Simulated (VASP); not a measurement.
# PbF2 (Fm-3m) in VASP: G0W0 quasiparticle levels with PBE

Aim: the G0W0 quasiparticle levels of PbF2 with PBE.

All numbers are computed with VASP 6.6.1; they aren't measurements. Logs are shortened: lines on timing, memory, paths and dates and some standing lists are left out, and cuts for length are marked.

### 1 The cell of the first run

It takes space group Fm-3m (No. 225, cubic). The conventional cell has a = 5.921 Å, b = 5.921 Å, c = 5.921 Å, α = 90.00°, β = 90.00°, γ = 90.00°. Pb (site symmetry m-3m) has 8 F at 2.56 Å within 3.4 Å. Within 3.4 Å of F (site symmetry -43m) lie 4 Pb at 2.56 Å and 6 F at 2.96 Å.

### 2 G0W0 quasiparticle levels, PBE

POSCAR

```
PbF2
1.0
    0.0000000000      2.9604381111      2.9604381111
    2.9604381111      0.0000000000      2.9604381111
    2.9604381111      2.9604381111      0.0000000000
Pb F
1 2
Direct
    0.0000000000      0.0000000000      0.0000000000
    0.2500000000      0.2500000000      0.2500000000
    0.7500000000      0.7500000000      0.7500000000
```

INCAR.step1

```
ALGO = Normal
EDIFF = 1E-8
ENCUT = 500
GGA = PE
ISMEAR = 0
LASPH = T
LCHARG = F
LREAL = F
LWAVE = T
NELM = 100
PREC = Accurate
SIGMA = 0.01
```

INCAR.step2

```
ALGO = Exact
EDIFF = 1E-8
ENCUT = 500
GGA = PE
ISMEAR = 0
ISTART = 1
LASPH = T
LCHARG = F
LOPTICS = T
LREAL = F
LWAVE = T
NBANDS = 169
NELM = 1
PREC = Accurate
SIGMA = 0.01
```

INCAR.step3

```
ALGO = EVGW0
EDIFF = 1E-8
ENCUT = 500
ENCUTGW = 120.0
GGA = PE
ISMEAR = 0
ISTART = 1
LASPH = T
LCHARG = F
LREAL = F
LWAVE = F
NBANDS = 169
NBANDSGW = 23
NELMGW = 1
NOMEGA = 96
OMEGAMAX = 20
PREC = Accurate
PRECFOCK = Fast
SIGMA = 0.01
```

KPOINTS

```
k-points
0
Gamma
  4 4 4
```

Potentials or basis: VASP PAW PBE potentials, release 64 (Pb_d_GW, F_GW).

Started as:

```sh
$ cat potpaw_PBE.64/Pb_d_GW/POTCAR potpaw_PBE.64/F_GW/POTCAR > POTCAR
$ cp INCAR.step1 INCAR
$ mpirun -np 1 vasp_std > vasp.out
$ cp INCAR.step2 INCAR
$ mpirun -np 1 vasp_std > vasp.out
$ cp INCAR.step3 INCAR
$ mpirun -np 1 vasp_std > vasp.out
```

OUTCAR:

```text
EDIFF = 1E-8
   ENCUT = 500
   ENCUTGW = 120.0
   GGA = PE
   ISMEAR = 0
   ISTART = 1
   LASPH = T
   LREAL = F
   NELMGW = 1
   PREC = Accurate
   PRECFOCK = Fast

 ion  position               nearest neighbor table
   1  0.000  0.000  0.000-
   2  0.250  0.250  0.250-
   3  0.750  0.750  0.750-

  LATTYP: Found a face centered cubic cell.
 ALAT       =     5.9208762222

  Lattice vectors:

 A1 = (   0.0000000000,   2.9604381111,   2.9604381111)
 A2 = (   2.9604381111,   0.0000000000,   2.9604381111)
 A3 = (   2.9604381111,   2.9604381111,   0.0000000000)

Analysis of symmetry for initial positions (statically):
=====================================================================
 Subroutine PRICEL returns:
 Original cell was already a primitive cell.

 Routine SETGRP: Setting up the symmetry group for a
 face centered cubic supercell.

 Subroutine GETGRP returns: Found 48 space group operations
 (whereof 48 operations were pure point group operations)
 out of a pool of 48 trial point group operations.

The static configuration has the point symmetry O_h .

Analysis of symmetry for dynamics (positions and initial velocities):
=====================================================================
 Subroutine PRICEL returns:
 Original cell was already a primitive cell.

 Routine SETGRP: Setting up the symmetry group for a
 face centered cubic supercell.

 Subroutine GETGRP returns: Found 48 space group operations
 (whereof 48 operations were pure point group operations)
 out of a pool of 48 trial point group operations.

The dynamic configuration has the point symmetry O_h .

 Subroutine INISYM returns: Found 48 space group operations
 (whereof 48 operations are pure point group operations),
 and found     1 'primitive' translations

----------------------------------------------------------------------------------------

                                     Primitive cell

  volume of cell :      51.8917

  direct lattice vectors                    reciprocal lattice vectors
     0.000000000  2.960438111  2.960438111    -0.168893921  0.168893921  0.168893921
     2.960438111  0.000000000  2.960438111     0.168893921 -0.168893921  0.168893921
     2.960438111  2.960438111  0.000000000     0.168893921  0.168893921 -0.168893921

  length of vectors
     4.186691727  4.186691727  4.186691727     0.292532852  0.292532852  0.292532852

  position of ions in fractional coordinates (direct lattice)
     0.000000000  0.000000000  0.000000000
     0.250000000  0.250000000  0.250000000
     0.750000000  0.750000000  0.750000000

  ion indices of the primitive-cell ions
   primitive index   ion index
                 1           1
                 2           2
                 3           3

----------------------------------------------------------------------------------------

 KPOINTS: k-points

Automatic generation of k-mesh.
 Grid dimensions read from file:
 generate k-points for:    4    4    4

 Generating k-lattice:

  Cartesian coordinates                     Fractional coordinates (reciprocal lattice)
    -0.042223480  0.042223480  0.042223480     0.250000000  0.000000000  0.000000000
     0.042223480 -0.042223480  0.042223480     0.000000000  0.250000000  0.000000000
     0.042223480  0.042223480 -0.042223480     0.000000000  0.000000000  0.250000000

  Length of vectors
     0.073133213  0.073133213  0.073133213

  Shift w.r.t. Gamma in fractional coordinates (k-lattice)
     0.000000000  0.000000000  0.000000000

 Subroutine IBZKPT returns following result:
 ===========================================

 Found      8 irreducible k-points:

 Following reciprocal coordinates:
            Coordinates               Weight
  0.000000  0.000000  0.000000      1.000000
  0.250000  0.000000  0.000000      8.000000
  0.500000  0.000000  0.000000      4.000000
  0.250000  0.250000  0.000000      6.000000
  0.500000  0.250000  0.000000     24.000000
 -0.250000  0.250000  0.000000     12.000000
  0.500000  0.500000  0.000000      3.000000
 -0.250000  0.500000  0.250000      6.000000
   k-points           NKPTS =      8   k-points in BZ     NKDIM =     64   number of bands    NBANDS=    169
   number of dos      NEDOS =    301   number of ions     NIONS =      3
   total plane-waves  NPLWV =  32768
   dimension x,y,z NGX =    32 NGY =   32 NGZ =   32
   dimension x,y,z NGXF=    64 NGYF=   64 NGZF=   64
   ions per type =               1   2
   NGX,Y,Z   is equivalent  to a cutoff of  12.71, 12.71, 12.71 a.u.
   NGXF,Y,Z  is equivalent  to a cutoff of  25.41, 25.41, 25.41 a.u.
 SYSTEM =  unknown system
   PREC   = accura    normal or accurate (medium, high low for compatibility)
   ISTART =      1    job   : 0-new  1-cont  2-samecut
   ICHARG =      0    charge: 1-file 2-atom 10-const
   ISPIN  =      1    spin polarized calculation?
   LNONCOLLINEAR =      F non collinear calculations
   LSORBIT =      F    spin-orbit coupling
   LASPH  =      T    aspherical Exc in radial PAW
   ENCUT  =  500.0 eV  36.75 Ry    6.06 a.u.   7.63  7.63  7.63*2*pi/ulx,y,z
   NELM   =     60;   NELMIN=  2; NELMDL=  0     # of ELM steps
   EDIFF  = 0.1E-07   stopping-criterion for ELM
   LREAL  =      F    real-space projection
   EDIFFG = 0.1E-06   stopping-criterion for IOM
   NSW    =      0    number of steps for IOM
   IBRION =     -1    ionic relax: 0-MD 1-quasi-New 2-CG
   NFREE  =      0    steps in history (QN), initial steepest desc. (CG)
   ISIF   =      0    stress and relaxation
   ISYM   =      3    0-nonsym 1-usesym 2-fastsym
   POTIM  = 0.5000    time-step for ionic-motion
   TEBEG  =    0.0;   TEEND  =   0.0 temperature during run
   PSTRESS=    0.0 pullay stress
   NELECT =      30.0000    total number of electrons
   NUPDOWN=      -1.0000    fix difference up-down
   EMIN   =  10.00;   EMAX   =-10.00  energy-range for DOS
   EFERMI =   0.00;   METHOD = LEGACY
   ISMEAR =     0;   SIGMA  =   0.01  broadening in eV -4-tet -1-fermi 0-gaus
   EFERMI_NEDOS =   21; number of points for ismear=-14 and -15
   IALGO  =     38    algorithm
   IMIX   =      4    mixing-type and parameters
     AMIX     =   0.40;   BMIX     =  1.00
     AMIX_MAG =   1.60;   BMIX_MAG =  1.00
  volume/ion in A,a.u.               =      17.30       116.73
  Fermi-wavevector in a.u.,A,eV,Ry     =   1.363796  2.577200 25.305996  1.859938
  Thomas-Fermi vector in A             =   2.490167
   LORBIT       =      0    0 simple, 1 ext, 2 COOP (PROOUT), +10 PAW based schemes
   GGA     = PE    functional components
   LHFCALC =     T    Hartree Fock is set to
   PRECFOCK=fast      Normal, Fast or Accurate (Low or Medium for compatibility)
   ENCUT4O =  -1.0   cutoff for four orbital integrals eV
   NKREDX  =     1    reduce k-point grid by
   NKREDY  =     1    reduce k-point grid by
   NKREDZ  =     1    reduce k-point grid by
   AEXX    =    1.0000 exact exchange contribution
   HFSCREEN=    0.0000 screening length (either q_TF or 0.3 A-1)
   HFSCREENC=   0.0000 screening length for correlation (either q_TF or 0.3 A-1)
   ENCUTFOCK=  -1.0 apply spherical cutoff to Coloumb kernel
   IVDW    =     0    specifies the selected vdW correction
   LEPSILON=     F    determine dielectric tensor
   LRPA    =     F    only Hartree local field effects (RPA)
   LRPAFORCE           =     F    calculate RPA forces
   ENCUTGW             = 120.0    cutoff for response function in eV
   ENCUTGWSOFT         =  96.0    soft cutoff for Coulomb kernel in GW response function in eV
   ENCUTLF             =  -1.0    cutoff for local field effects
   NELMGW              =     1    number of iterations in solving QP/BSE equation
   NELMHF              =     1    number of iterations in the inner HF iteration
   NKREDLFX            =     1    NKREDLFY  =   1   NKREDLFZ  =   1
 non-spin polarized calculation
 Gauss-broadening in eV      SIGMA  =   0.01
  energy-cutoff  :      500.00
  volume of cell :       51.89
 maximum number of plane-waves:      1363
 NGX is ok and might be reduce to    32
   NGX = 15   NGY = 15   NGZ = 15
 maximum number of plane-waves:       169
 NGX is ok and might be reduce to    18

 QP shifts <psi_nk| G(iteration)W_0 |psi_nk>: iteration 1
 for sc-GW calculations column KS-energies equals QP-energies in previous step
 and V_xc(KS)=  KS-energies - (<T + V_ion + V_H > + <T+V_H+V_ion>^1  + <V_x>^1)

 k-point   1 :       0.0000    0.0000    0.0000
  band No.  KS-energies  QP-energies   sigma(KS)   V_xc(KS)     V^pw_x(r,r')   Z            occupation Imag(sigma)

      1    -136.8175    -164.2022     -29.6723       5.4410     -36.1828       0.7799       2.0000       0.3998
      2     -20.9331     -23.6640     -26.2688     -22.3087     -36.3574       0.6896       2.0000       0.9429
      3     -20.3079     -22.8716     -27.1984     -23.3178     -37.3642       0.6607       2.0000       0.8282
      4     -14.2030     -23.5910     -21.4047      -9.9213     -25.3655       0.8175       2.0000       0.2283
      5     -14.2030     -23.5910     -21.4047      -9.9213     -25.3655       0.8175       2.0000       0.2283
      6     -14.2030     -23.5910     -21.4047      -9.9213     -25.3655       0.8175       2.0000       0.2283
[... 15 lines left out ...]
     22      17.7342      18.5561     -11.1511     -12.1426      -6.2150       0.8289       0.0000      -0.6039
     23      17.7342      18.5561     -11.1511     -12.1426      -6.2150       0.8289       0.0000      -0.6039

 k-point   2 :       0.2500    0.0000    0.0000
  band No.  KS-energies  QP-energies   sigma(KS)   V_xc(KS)     V^pw_x(r,r')   Z            occupation Imag(sigma)

      1    -136.8173    -164.2789     -29.6724       5.4424     -36.1828       0.7821       2.0000       0.3998
      2     -20.8218     -23.5463     -26.4271     -22.4870     -36.5440       0.6915       2.0000       0.9334
      3     -20.4043     -23.0023     -27.0243     -23.1126     -37.1759       0.6641       2.0000       0.8426
      4     -14.1867     -23.5767     -21.4183      -9.9056     -25.3519       0.8156       2.0000       0.2040
      5     -14.1867     -23.5767     -21.4183      -9.9056     -25.3519       0.8156       2.0000       0.2040
      6     -14.1384     -23.4024     -21.4536      -9.8489     -25.2878       0.7983       2.0000       0.1073
[... 15 lines left out ...]
     22      15.8866      16.3002      -8.3441      -8.8444      -3.8475       0.8267       0.0000      -0.3507
     23      17.8686      18.6514     -10.3268     -11.2884      -5.4493       0.8141       0.0000      -0.5555

 k-point   3 :       0.5000    0.0000    0.0000
  band No.  KS-energies  QP-energies   sigma(KS)   V_xc(KS)     V^pw_x(r,r')   Z            occupation Imag(sigma)

      1    -136.8171    -164.4540     -29.6725       5.4437     -36.1827       0.7870       2.0000       0.3998
      2     -20.6398     -23.3247     -26.6451     -22.6806     -36.7602       0.6772       2.0000       0.8832
      3     -20.5673     -23.2274     -26.8042     -22.9223     -36.9860       0.6852       2.0000       0.8972
      4     -14.1863     -23.5414     -21.4101      -9.8839     -25.3109       0.8116       2.0000       0.1778
      5     -14.1863     -23.5414     -21.4101      -9.8839     -25.3109       0.8116       2.0000       0.1778
      6     -14.1161     -23.4503     -21.4865      -9.8649     -25.3414       0.8032       2.0000       0.1232
[... 15 lines left out ...]
     22      14.4681      14.7377      -8.9905      -9.3115      -4.4583       0.8396       0.0000      -0.3605
     23      18.2389      19.1681      -8.3040      -9.4400      -3.7022       0.8179       0.0000      -0.2603
[... 85 lines left out ...]
      1    -136.8171    -164.4640     -29.6726       5.4440     -36.1827       0.7873       2.0000       0.3998
      2     -20.6472     -23.3662     -26.7007     -22.8104     -36.8808       0.6989       2.0000       0.9205
      3     -20.5396     -23.1976     -26.7824     -22.8131     -36.9065       0.6697       2.0000       0.8571
      4     -14.1816     -23.3732     -21.3791      -9.8349     -25.2168       0.7962       2.0000       0.1174
      5     -14.1196     -23.3863     -21.4736      -9.8444     -25.2945       0.7968       2.0000       0.0961
      6     -14.1128     -23.5690     -21.5076      -9.8997     -25.4149       0.8146       2.0000       0.1734
[... 15 lines left out ...]
     22      17.4879      18.0611      -7.4439      -8.1287      -3.0005       0.8370       0.0000      -0.2733
     23      17.4879      18.0611      -7.4439      -8.1287      -3.0005       0.8370       0.0000      -0.2733

 k-point   8 :      -0.2500    0.5000    0.2500
  band No.  KS-energies  QP-energies   sigma(KS)   V_xc(KS)     V^pw_x(r,r')   Z            occupation Imag(sigma)

      1    -136.8172    -164.4331     -29.6726       5.4433     -36.1827       0.7864       2.0000       0.3998
      2     -20.5946     -23.2756     -26.7390     -22.8131     -36.8945       0.6829       2.0000       0.8893
      3     -20.5946     -23.2756     -26.7390     -22.8131     -36.8945       0.6829       2.0000       0.8893
      4     -14.1656     -23.3867     -21.4053      -9.8369     -25.2373       0.7971       2.0000       0.1115
      5     -14.1344     -23.3926     -21.4522      -9.8427     -25.2771       0.7975       2.0000       0.1014
      6     -14.1128     -23.5776     -21.5080      -9.8996     -25.4150       0.8153       2.0000       0.1734
[... 15 lines left out ...]
     22      16.3828      17.0060      -8.8567      -9.6064      -4.2409       0.8313       0.0000      -0.3432
     23      18.6261      19.1404      -7.7637      -8.3638      -3.1922       0.8570       0.0000      -0.4446
```

Wall time 4.6 min (1 thread of Intel Xeon 6975P-C (Granite Rapids), shared host); peak memory 0.59 GiB.

What came out:

```yaml
Quasiparticle_gap: 6.13 eV
Least_direct_quasiparticle_gap: 6.45 eV
Band_gap_of_the_starting_levels_on_the_mesh: 4.42 eV
Least_direct_gap_of_the_starting_levels_on_the_mesh: 4.57 eV
```

Caveat: the k points lie up to 0.46 Å⁻¹ apart; bands, screening cutoff and mesh are small and nothing is extrapolated, so the quasiparticle values aren't converged; the structure was generated, so it needn't be the stable form of PbF2; spin-orbit coupling is left out, which moves the levels of the heavy elements.
